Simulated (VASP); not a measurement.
Set up this calculation in VASP 6.6.1, as the native input.

```
Task                   : single point
Functional             : r2SCAN
Potentials or basis    : VASP PAW PBE potentials, release 64 (Sb)
Cutoff                 : 550 eV
k mesh                 : 9 × 9 × 9
Occupations            : fermi-dirac, width 0.1 eV
Spin                   : no spin polarisation
Dipole correction      : no
Further INCAR settings : ALGO = Normal; EDIFF = 1e-06; NBANDS = 12
```

Sb:

```
Sb
1.0
     0.00000    3.35728    3.35728
     3.35728    0.00000    3.35728
     3.35728    3.35728    0.00000
Sb
2
Direct
  0.00000 0.00000 0.00000
  0.25000 0.25000 0.25000
```

This isn't the form of Sb at room conditions, which is rhombohedral.

The input as run:

POSCAR

```
Sb
1.0
    0.0000000000      3.3572800000      3.3572800000
    3.3572800000      0.0000000000      3.3572800000
    3.3572800000      3.3572800000      0.0000000000
Sb
2
Direct
    0.0000000000      0.0000000000      0.0000000000
    0.2500000000      0.2500000000      0.2500000000
```

INCAR.step1

```
PREC = Accurate
ENCUT = 550
ISMEAR = -1
SIGMA = 0.1
LREAL = False
LASPH = True
NELM = 120
NBANDS = 12
GGA = PE
ALGO = Normal
EDIFF = 1E-5
LWAVE = True
LCHARG = False
GGA_COMPAT = False
```

INCAR.step2

```
PREC = Accurate
ENCUT = 550
EDIFF = 1E-6
ISMEAR = -1
SIGMA = 0.1
LREAL = False
LASPH = True
NELM = 120
ALGO = Normal
ISIF = 2
LWAVE = False
LCHARG = True
METAGGA = R2SCAN
LMIXTAU = True
LELF = True
LVHAR = True
NBANDS = 12
ISTART = 1
GGA_COMPAT = False
```

KPOINTS

```
Automatic mesh
0
Gamma
  9 9 9
```

Potentials or basis: VASP PAW PBE potentials, release 64 (Sb).

Run with:

```sh
$ cat potpaw_PBE.64/Sb/POTCAR > POTCAR
$ cp INCAR.step1 INCAR
$ mpirun -np 1 vasp_std > vasp.out
$ cp INCAR.step2 INCAR
$ mpirun -np 1 vasp_std > vasp.out
```

Results of the run:

- Pressure: 4.3 GPa
- Band gap on the k mesh: zero (bands 5 and 6 overlap by 1.13 eV)

Caveat: the cell stands under pressure; the PAW data sets were made with another functional, which shifts forces and pressure a little; spin-orbit coupling is left out, which moves the levels of the heavy elements.

Run time: 2.6 min on 1 thread of Intel Xeon 8481C (shared host), peak memory 0.22 GiB.
